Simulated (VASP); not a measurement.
# Ba: electric field gradients with PBE

Crystal: Ba.

```
Ba
1.0
     3.91697    0.00000    0.00000
     0.00000    3.91697    0.00000
     0.00000    0.00000    3.91697
Ba
1
Direct
  0.00000 0.00000 0.00000
```

This isn't the form of Ba at room conditions, which is bcc.

* Program: VASP 6.6.1
* Task: electric field gradients
* Functional: PBE
* Potentials or basis: VASP PAW PBE potentials, release 64 (Ba_sv)
* Cutoff: 520 eV
* k mesh: 13 × 13 × 13
* Occupations: fermi-dirac, width 0.05 eV
* Spin: no spin polarisation
* Dipole correction: no
* Further INCAR settings: ALGO = Normal; EDIFF = 1e-08; NBANDS = 11

```json
{
  "Pressure": "0.3 GPa",
  "Largest electric field gradient by atom": "zero within the noise of the run"
}
```

Levels at points of the mesh, in eV from the Fermi level:
```
           k point  band 3  band 4  band 5  band 6  band 7  band 8
(0.00, 0.00, 0.00)  -13.94  -13.94   -2.58    0.04    0.04    4.98
```

Run time: 39 s on 1 thread of Intel(R) Xeon(R) Platinum 8259CL CPU @ 2.50GHz (Skylake/Cascade Lake) (shared host), peak memory 0.2 GiB.

Caveat: spin-orbit coupling is left out, which moves the levels of the heavy elements.
